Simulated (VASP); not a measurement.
# Si62P (a cell with a defect): single point with PBE

System: Si62P (a cell with a defect).

```
Si P
1.0
    10.86000    0.00000    0.00000
     0.00000   10.86000    0.00000
     0.00000    0.00000   10.86000
Si P
62 1
Direct
  0.49993 0.00007 0.00097
  0.61944 0.12500 0.13055
  0.74676 0.24946 0.00159
  0.87274 0.37563 0.12437
  0.74701 0.00066 0.25386
  0.87560 0.12492 0.37508
  0.99979 0.00077 0.99979
  0.12505 0.12700 0.12505
  0.24873 0.25127 0.99803
  0.37300 0.37495 0.12505
  0.49923 0.50021 0.99979
  0.62339 0.62579 0.12700
  0.75070 0.74930 0.00208
  0.87421 0.87661 0.12700
  0.25440 0.01409 0.25440
  0.48591 0.24560 0.25440
  0.61944 0.36945 0.37500
  0.74676 0.49841 0.25054
  0.87509 0.62491 0.37457
  0.62396 0.11610 0.62396
  0.74701 0.24614 0.49934
  0.87421 0.37300 0.62339
  0.75146 0.99753 0.75146
  0.87509 0.12543 0.87509
  0.99940 0.50060 0.99940
  0.12437 0.62726 0.12437
  0.25054 0.75324 0.00159
  0.37500 0.88056 0.13055
  0.99803 0.25127 0.24873
  0.12505 0.37495 0.37300
  0.24873 0.50197 0.24873
  0.37508 0.62440 0.37508
  0.49934 0.75299 0.25386
  0.62396 0.87604 0.38390
  0.00097 0.00007 0.49993
  0.13055 0.12500 0.61944
  0.25440 0.24560 0.48591
  0.37500 0.36945 0.61944
  0.49993 0.49903 0.49993
  0.62619 0.62249 0.62619
  0.75146 0.74854 0.50247
  0.87751 0.87381 0.62619
  0.25386 0.00066 0.74701
  0.37508 0.12492 0.87560
  0.49934 0.24614 0.74701
  0.62339 0.37300 0.87421
  0.75070 0.49792 0.75070
  0.87516 0.62484 0.87516
  0.00159 0.75324 0.25054
  0.13055 0.88056 0.37500
  0.99979 0.50021 0.49923
  0.12700 0.62579 0.62339
  0.25386 0.75299 0.49934
  0.38390 0.87604 0.62396
  0.00159 0.24946 0.74676
  0.12437 0.37563 0.87274
  0.25054 0.49841 0.74676
  0.37457 0.62491 0.87509
  0.50247 0.74854 0.75146
  0.62619 0.87381 0.87751
  0.00208 0.74930 0.75070
  0.12700 0.87661 0.87421
  0.49755 0.00245 0.49755
```

```yaml
Program: VASP 6.6.1
Task: single point
Functional: PBE
Potentials_or_basis: VASP PAW PBE potentials, release 64 (Si, P)
Cutoff: 520 eV
k_mesh: 1 × 1 × 1
Occupations: gaussian, width 0.02 eV
Spin: collinear spin
```

```yaml
Pressure: 1.7 GPa
Largest_force: 0.041 eV/Å
Net_moment: 1.00 μB per cell
Site_moments: Si +0.00, +0.01, -0.00, +0.06, +0.09 (each value once); P +0.00 μB
Valence_electrons_inside_the_program's_atomic_spheres: Si 1.70, 1.68, 1.69, 1.63, 1.64, 1.67 (each value once); P 2.52
```

Forces in eV/Å, atoms in the order of the input:
```
Si  -0.010  0.000  0.004
Si   0.022  0.015 -0.012
Si  -0.001 -0.017  0.006
Si  -0.002  0.008 -0.008
Si  -0.007  0.004  0.002
Si  -0.001 -0.002  0.002
Si  -0.004 -0.010  0.006
Si   0.012  0.004 -0.001
Si   0.003  0.002  0.006
Si   0.011  0.007 -0.007
Si  -0.019 -0.003  0.003
Si   0.003  0.006 -0.003
Si  -0.005 -0.005 -0.001
Si  -0.005  0.005 -0.001
Si  -0.025 -0.005  0.031
Si   0.002  0.001 -0.001
Si   0.022  0.012 -0.015
Si  -0.001 -0.006  0.017
Si   0.006  0.003 -0.001
Si   0.001 -0.004 -0.012
Si  -0.007 -0.002 -0.004
Si  -0.005  0.001 -0.005
Si  -0.006 -0.001  0.003
Si   0.006  0.001 -0.003
Si  -0.003 -0.007  0.007
Si   0.006  0.003 -0.002
Si  -0.019 -0.005  0.003
Si   0.018  0.020  0.003
Si  -0.002  0.002 -0.002
Si   0.012  0.001 -0.004
Si   0.003 -0.006 -0.002
Si   0.000 -0.002  0.002
Si  -0.007 -0.001  0.004
Si   0.001  0.012  0.004
Si  -0.004 -0.004  0.004
Si   0.009  0.006 -0.001
Si  -0.025 -0.031  0.005
Si   0.018 -0.003 -0.020
Si  -0.010 -0.004  0.000
Si   0.005  0.001 -0.001
Si  -0.006 -0.003  0.001
Si  -0.002  0.005 -0.005
Si   0.003  0.001 -0.001
Si   0.000 -0.002  0.002
Si  -0.007 -0.004  0.001
Si   0.003  0.003 -0.006
Si  -0.005  0.001  0.005
Si   0.002  0.004 -0.004
Si  -0.010 -0.006  0.002
Si   0.009  0.001 -0.006
Si  -0.004 -0.006  0.010
Si   0.011  0.005 -0.006
Si   0.003  0.001 -0.001
Si   0.005  0.014 -0.014
Si  -0.010 -0.002  0.006
Si   0.006  0.002 -0.003
Si  -0.019 -0.003  0.005
Si   0.041  0.001 -0.001
Si  -0.017  0.000  0.000
Si   0.005  0.001 -0.001
Si  -0.012 -0.003  0.003
Si   0.011  0.006 -0.005
P    0.000 -0.011  0.011
```

Stress tensor (GPa, compression positive):
```
 1.77 -0.70  0.70
-0.70  1.72 -0.74
 0.70 -0.74  1.72
```

Levels at points of the mesh, in eV from the Fermi level:
Spin up:
```csv
k point,band 124,band 125,band 126,band 127,band 128,band 129,band 130,band 131
"(0.00, 0.00, 0.00)",-0.83,-0.83,-0.42,0.00,0.00,0.18,0.19,0.19
```
Spin down:
| k point | band 122 | band 123 | band 124 | band 125 | band 126 | band 127 | band 128 | band 129 | band 130 | band 131 |
| --- | --- | --- | --- | --- | --- | --- | --- | --- | --- | --- |
| (0.00, 0.00, 0.00) | -1.67 | -1.16 | -0.79 | -0.78 | -0.39 | 0.13 | 0.15 | 0.20 | 0.20 | 0.20 |

It took 12 min on 1 thread of Intel Xeon 8481C, with other jobs on the host, peak memory 1.5 GiB.

Caveat: the k points lie up to 0.58 Å⁻¹ apart.
